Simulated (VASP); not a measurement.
Here is a VASP 6.6.1 calculation.

The input POSCAR:

```
Rh
1.0
    0.0000000000      2.7562441710      2.7562441710
    2.7562441710      0.0000000000      2.7562441710
    2.7562441710      2.7562441710      0.0000000000
Rh
2
Direct
   -0.1250000000     -0.1250000000     -0.1250000000
    0.1250000000      0.1250000000      0.1250000000
```

The input INCAR.step1:

```
SYSTEM = Rh
PREC = Accurate
ENCUT = 550
ISMEAR = -1
SIGMA = 0.05
LREAL = .False.
LASPH = .True.
NELM = 120
NBANDS = 22
GGA = PE
ALGO = Normal
EDIFF = 1E-5
LWAVE = .True.
LCHARG = .False.
GGA_COMPAT = .False.
```

File INCAR.step2:

```
SYSTEM = Rh
PREC = Accurate
ENCUT = 550
EDIFF = 1E-6
ISMEAR = -1
SIGMA = 0.05
LREAL = .False.
LASPH = .True.
NELM = 120
ALGO = Normal
ISIF = 2
LWAVE = .False.
LCHARG = .False.
METAGGA = R2SCAN
LMIXTAU = .True.
NBANDS = 22
ISTART = 1
GGA_COMPAT = .False.
```

File KPOINTS:

```
Automatic mesh
0
Gamma
  13 13 13
  0 0 0
```

Potentials or basis: VASP PAW PBE potentials, release 64 (Rh_pv).

Run with:

```bash
$ cat potpaw_PBE.64/Rh_pv/POTCAR > POTCAR
$ cp INCAR.step1 INCAR
$ mpirun -np 1 vasp_std > vasp.out
$ cp INCAR.step2 INCAR
$ mpirun -np 1 vasp_std > vasp.out
```

(1) Estimate the pressure.

(2) What does it give for the band gap on the k mesh?

## Answers

(1) -3.3 GPa.

(2) zero (bands 15 and 16 overlap by 1.16 eV).

Caveat: the cell stands under tension; the PAW data sets were made with another functional, which shifts forces and pressure a little.

Run time: the r2SCAN single point behind this (2 atoms in its input) took 3.7 min of wall time on one MPI rank of AMD EPYC 7R13 (Zen 3). The host was shared with other jobs.
